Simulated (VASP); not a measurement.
# Si3Ge (P-4m2) in VASP: a series of runs, part 2 of 2

VASP 6.6.1. The steps go on from the part before.

## (3) Single point, r2SCAN

Input file POSCAR:

```
Si3Ge
1.0
    3.8880966146      0.0000000000      0.0000000000
    0.0000000000      3.8880966146      0.0000000000
    0.0000000000      0.0000000000      5.4836776114
Si Ge
3 1
Direct
    0.5000000000      0.0000000000      0.7548774919
    0.5000000000      0.5000000000      0.0000000000
    0.0000000000      0.5000000000      0.2451225081
    0.0000000000      0.0000000000      0.5000000000
```

Input file INCAR.step1:

```
  PREC = Accurate
  ENCUT = 520
  ISMEAR = -1
  SIGMA = 0.02
  LREAL = False
  LASPH = True
  NELM = 60
  NBANDS = 21
  GGA = PE
  ALGO = Normal
  EDIFF = 1E-4
  LWAVE = True
  LCHARG = False
```

Input file INCAR.step2:

```
  PREC = Accurate
  ENCUT = 520
  EDIFF = 1E-6
  ISMEAR = -1
  SIGMA = 0.02
  LREAL = False
  LASPH = True
  NELM = 60
  ALGO = Normal
  ISIF = 2
  LWAVE = False
  LCHARG = True
  METAGGA = R2SCAN
  LMIXTAU = True
  LELF = True
  LVHAR = True
  NBANDS = 21
  ISTART = 1
```

Input file KPOINTS:

```
regular mesh
0
Gamma
  6 6 4
```

Potentials or basis: VASP PAW PBE potentials, release 64 (Si, Ge_d).

On the command line:

```sh
> cat potpaw_PBE.64/Si/POTCAR potpaw_PBE.64/Ge_d/POTCAR > POTCAR
> cp INCAR.step1 INCAR
> mpirun -np 1 vasp_std > vasp.out
> cp INCAR.step2 INCAR
> mpirun -np 1 vasp_std > vasp.out
```

OUTCAR:

```text
PREC = Accurate
   ENCUT = 520
   EDIFF = 1E-6
   ISMEAR = -1
   LREAL = False
   LASPH = True
   NELM = 60
   ISIF = 2
   METAGGA = R2SCAN
   ISTART = 1

 ion  position               nearest neighbor table
   1  0.500  0.000  0.755-   2 2.36   2 2.36   4 2.39   4 2.39
   2  0.500  0.500  0.000-   1 2.36   3 2.36   1 2.36   3 2.36
   3  0.000  0.500  0.245-   2 2.36   2 2.36   4 2.39   4 2.39
   4  0.000  0.000  0.500-   1 2.39   3 2.39   3 2.39   1 2.39

  LATTYP: Found a simple tetragonal cell.
 ALAT       =     3.8880966146
 C/A-ratio  =     1.4103758612

  Lattice vectors:

 A1 = (   3.8880966146,   0.0000000000,   0.0000000000)
 A2 = (   0.0000000000,   3.8880966146,   0.0000000000)
 A3 = (   0.0000000000,   0.0000000000,   5.4836776114)

Analysis of symmetry for initial positions (statically):
=====================================================================
 Subroutine PRICEL returns:
 Original cell was already a primitive cell.

 Routine SETGRP: Setting up the symmetry group for a
 simple tetragonal supercell.

 Subroutine GETGRP returns: Found  8 space group operations
 (whereof  8 operations were pure point group operations)
 out of a pool of 16 trial point group operations.

The static configuration has the point symmetry D_2d.

Analysis of symmetry for dynamics (positions and initial velocities):
=====================================================================
 Subroutine PRICEL returns:
 Original cell was already a primitive cell.

 Routine SETGRP: Setting up the symmetry group for a
 simple tetragonal supercell.

 Subroutine GETGRP returns: Found  8 space group operations
 (whereof  8 operations were pure point group operations)
 out of a pool of 16 trial point group operations.

The dynamic configuration has the point symmetry D_2d.
[... 112 lines left out ...]
   TEBEG  =    0.0;   TEEND  =   0.0 temperature during run
   PSTRESS=    0.0 pullay stress
   NELECT =      26.0000    total number of electrons
   NUPDOWN=      -1.0000    fix difference up-down
   EMIN   =  10.00;   EMAX   =-10.00  energy-range for DOS
   EFERMI =   0.00;   METHOD = LEGACY
   ISMEAR =    -1;   SIGMA  =   0.02  broadening in eV -4-tet -1-fermi 0-gaus
   EFERMI_NEDOS =   21; number of points for ismear=-14 and -15
   IALGO  =     38    algorithm
   IMIX   =      4    mixing-type and parameters
     AMIX     =   0.40;   BMIX     =  1.00
     AMIX_MAG =   1.60;   BMIX_MAG =  1.00
  volume/ion in A,a.u.               =      20.72       139.86
  Fermi-wavevector in a.u.,A,eV,Ry     =   1.112288  2.101920 16.832920  1.237185
  Thomas-Fermi vector in A             =   2.248861
   LORBIT       =      0    0 simple, 1 ext, 2 COOP (PROOUT), +10 PAW based schemes
   METAGGA = R2SCAN    functional components
   LHFCALC =     F    Hartree Fock is set to
   AEXX    =    0.0000 exact exchange contribution
   IVDW    =     0    specifies the selected vdW correction
   LEPSILON=     F    determine dielectric tensor
   LRPA    =     F    only Hartree local field effects (RPA)
 non-spin polarized calculation
  energy-cutoff  :      520.00
  volume of cell :       82.90
 maximum number of plane-waves:      2252
 NGX is ok and might be reduce to    30
   NGX = 15   NGY = 15   NGZ = 21

 number of electron      26.0000021 magnetization

 Free energy of the ion-electron system (eV)
  ---------------------------------------------------
  ext. energy  EPLUGINS =         0.00000000
  ---------------------------------------------------
  free energy    TOTEN  =       -40.14569516 eV

  energy without entropy =      -40.14569515  energy(sigma->0) =      -40.14569515

 E-fermi :   5.7564     XC(G=0): -10.1114

 val. band max:        5.4600720328   @ k =   0.0000   0.0000   0.0000
 cond. band min:       6.0361746015   @ k =   0.5000   0.5000   0.0000
 fundamental gap:      0.5761025687
 Fermi energy:         5.7564313228

 k-point     1 :       0.0000    0.0000    0.0000
  band No.  band energies     occupation
      1     -19.4146      2.00000
      2     -19.4047      2.00000
      3     -19.4047      2.00000
      4     -19.3793      2.00000
      5     -19.3728      2.00000
      6      -7.2696      2.00000
[... 565 lines left out ...]
     20      13.4971      0.00000
     21      13.7101      0.00000

 [... further k-points ...]
[... 5 lines left out ...]
  --------------------------------------------------------------------------------------
  -------------------------------------------------------------------------------------
  Total       -0.0695708     -0.0695708     -0.0657507      0.0000000      0.0000000      0.0000000
  in kB       -1.3445945     -1.3445945     -1.2707633      0.0000000      0.0000000      0.0000000
  external PRESSURE =      -1.3199841 kB  Pullay stress =       0.0000000 kB

 VOLUME and BASIS-vectors are now :
 -----------------------------------------------------------------------------
  energy-cutoff  :      520.00
  volume of cell :       82.90
      direct lattice vectors                 reciprocal lattice vectors
     3.888096615  0.000000000  0.000000000     0.257195255  0.000000000  0.000000000
     0.000000000  3.888096615  0.000000000     0.000000000  0.257195255  0.000000000
     0.000000000  0.000000000  5.483677611     0.000000000  0.000000000  0.182359371

 POSITION                                       TOTAL-FORCE (eV/Angst)
 -----------------------------------------------------------------------------------
      1.94405      0.00000      4.13950         0.000000     -0.000000      0.020286
      1.94405      1.94405      0.00000         0.000000      0.000000      0.000000
      0.00000      1.94405      1.34417         0.000000     -0.000000     -0.020286
      0.00000      0.00000      2.74184        -0.000000     -0.000000      0.000000
 -----------------------------------------------------------------------------------
    total drift:                               -0.000000      0.000000      0.000000

  FREE ENERGIE OF THE ION-ELECTRON SYSTEM (eV)
  ---------------------------------------------------
  free  energy   TOTEN  =       -40.1456951555 eV

  energy  without entropy=      -40.1456951483  energy(sigma->0) =      -40.14569515
```

OSZICAR.step1:

```text
N       E                     dE             d eps       ncg     rms          rms(c)
DAV:   1     0.160250982508E+03    0.16025E+03   -0.12072E+04  1536   0.199E+03
DAV:   2     0.233708154684E+01   -0.15791E+03   -0.15065E+03  1349   0.532E+02
DAV:   3    -0.201625179177E+02   -0.22500E+02   -0.22295E+02  1560   0.107E+02
DAV:   4    -0.209938570093E+02   -0.83134E+00   -0.83077E+00  1498   0.219E+01
DAV:   5    -0.210142457654E+02   -0.20389E-01   -0.20388E-01  1601   0.397E+00    0.629E+00
DAV:   6    -0.208023025014E+02    0.21194E+00   -0.11107E-01  1485   0.196E+00    0.380E+00
DAV:   7    -0.207048588450E+02    0.97444E-01   -0.21127E-01  1390   0.239E+00    0.246E-01
DAV:   8    -0.207070005604E+02   -0.21417E-02   -0.15933E-02  1491   0.104E+00    0.144E-01
DAV:   9    -0.207078333027E+02   -0.83274E-03   -0.16477E-03  1477   0.274E-01    0.820E-02
DAV:  10    -0.207078843835E+02   -0.51081E-04   -0.76724E-05  1206   0.616E-02
   1 F= -.20707884E+02 E0= -.20707884E+02  d E =-.619857E-06
```

Wall time 1.7 min (1 thread of AMD EPYC 9R45 (Zen 5), shared host); peak memory 0.19 GiB.

What came out:

```
Free energy            : -40.1457 eV
Pressure               : -0.1 GPa
Largest force          : 0.020 eV/Å
Band gap on the k mesh : 0.58 eV, indirect (least direct gap 0.85 eV)
```

Forces on the atoms (eV/Å):
```
Si   0.000  0.000  0.020
Si   0.000  0.000  0.000
Si   0.000  0.000 -0.020
Ge   0.000  0.000  0.000
```

Levels at points of the mesh, in eV from the valence-band top:
| k point | band 9 | band 10 | band 11 | band 12 | band 13 | band 14 | band 15 | band 16 | band 17 | band 18 |
| --- | --- | --- | --- | --- | --- | --- | --- | --- | --- | --- |
| (0.00, 0.00, 0.00) | -3.09 | -3.09 | -0.03 | 0.00 | 0.00 | 0.85 | 1.02 | 2.73 | 2.73 | 2.78 |
| (0.50, 0.00, 0.00) | -5.73 | -3.95 | -3.89 | -1.61 | -1.34 | 2.45 | 2.83 | 4.97 | 5.13 | 5.43 |
| (0.50, 0.50, 0.00) | -8.21 | -3.12 | -3.06 | -3.06 | -3.00 | 0.58 | 1.04 | 1.04 | 1.20 | 10.43 |
| (0.00, 0.00, 0.50) | -3.64 | -2.17 | -2.17 | -1.92 | -1.92 | 1.11 | 1.44 | 3.41 | 3.53 | 5.96 |
| (0.50, 0.00, 0.50) | -7.24 | -1.51 | -1.34 | -1.30 | -1.18 | 1.28 | 1.75 | 3.48 | 3.58 | 3.75 |
| (0.50, 0.50, 0.50) | -8.04 | -4.05 | -4.05 | -4.05 | -3.97 | 4.52 | 4.73 | 4.73 | 4.89 | 5.10 |

Caveat: the PAW data sets were made with another functional, which shifts forces and pressure a little.
